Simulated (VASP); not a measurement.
Set up this calculation in VASP 6.6.1, as the native input.

```
Task                   : single point
Functional             : PBEsol
Potentials or basis    : VASP PAW PBE potentials, release 64 (Ge_d)
Cutoff                 : 520 eV
k mesh                 : 19 × 19 × 19
Occupations            : fermi-dirac, width 0.08 eV
Spin                   : no spin polarisation
Dipole correction      : no
Further INCAR settings : ALGO = Normal; EDIFF = 1e-06; NBANDS = 13
```

The structure of Ge lies in POSCAR:

```
Ge
1.0
   -1.4012750207      1.4012750207      1.4012750207
    1.4012750207     -1.4012750207      1.4012750207
    1.4012750207      1.4012750207     -1.4012750207
Ge
1
Direct
    0.0000000000      0.0000000000      0.0000000000
```

This isn't the form of Ge at room conditions, which is diamond.

The input as run:

INCAR

```
SYSTEM = Ge
PREC = Accurate ; ENCUT = 520
EDIFF = 1E-6 ; ISMEAR = -1
SIGMA = 0.08 ; LREAL = .False.
LASPH = .True. ; NELM = 100
ALGO = Normal ; ISIF = 2
LWAVE = .False. ; LCHARG = .False.
GGA = PS ; NBANDS = 13
```

KPOINTS

```
regular mesh
0
Gamma
  19 19 19
  0 0 0
```

Potentials or basis: VASP PAW PBE potentials, release 64 (Ge_d).

Run with:

```bash
$ cat potpaw_PBE.64/Ge_d/POTCAR > POTCAR
$ mpirun -np 1 vasp_std > vasp.out
```

It gave:

```yaml
Pressure: 120.5 GPa
Band_gap_on_the_k_mesh: zero (bands 7 and 8 overlap by 22.05 eV)
```

Caveat: the cell stands under pressure; the PAW data sets were made with another functional, which shifts forces and pressure a little.

Run time: 21 s on 1 thread of AMD EPYC 7R13 Processor (Zen 3) (shared host), peak memory 0.11 GiB.
